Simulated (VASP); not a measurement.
Input of a VASP 6.6.1 run:

File INCAR:

```
PREC = Accurate
ENCUT = 600
EDIFF = 1E-7
ISMEAR = 0
SIGMA = 0.1
LREAL = F
LASPH = T
NELM = 60
ALGO = Normal
ISIF = 3
LWAVE = F
LCHARG = F
GGA = PS
IBRION = 2
NSW = 90
EDIFFG = -0.04
```

File KPOINTS:

```
regular mesh
0
Gamma
  8 8 8
```

The input POSCAR:

```
Cr
1.0
   -2.3090310874      2.3090310874      1.2596190817
    2.3090310874     -2.3090310874      1.2596190817
    2.3090310874      2.3090310874     -1.2596190817
Cr
2
Direct
    0.0000000000      0.0000000000      0.0000000000
    0.7500000000      0.2500000000      0.5000000000
```

Potentials or basis: VASP PAW PBE potentials, release 64 (Cr_pv).

The run is started by

```sh
$ cat potpaw_PBE.64/Cr_pv/POTCAR > POTCAR
$ mpirun -np 1 vasp_std > vasp.out
```

(1) Estimate the space group after relaxing (to 0.1 Å).

(2) Predict the relaxed cell.

(3) Predict the relaxed volume.

(4) Predict the band gap on the k mesh.

Results:

(1) I4_1/amd (No. 141).

(2) a = 3.357 Å, b = 3.357 Å, c = 3.357 Å, α = 97.45°, β = 97.45°, γ = 137.78°.

(3) 11.86 Å³/atom.

(4) zero (bands 12 and 13 overlap by 1.37 eV).

Caveat: the PAW data sets were made with another functional, which shifts forces and pressure a little; the run has no spin polarisation.

Run time: the PBEsol cell relaxation behind this (2 atoms in its input) took 53 s on one MPI rank of Intel Xeon 6975P-C (Granite Rapids). The host was shared with other jobs, which can slow a run.
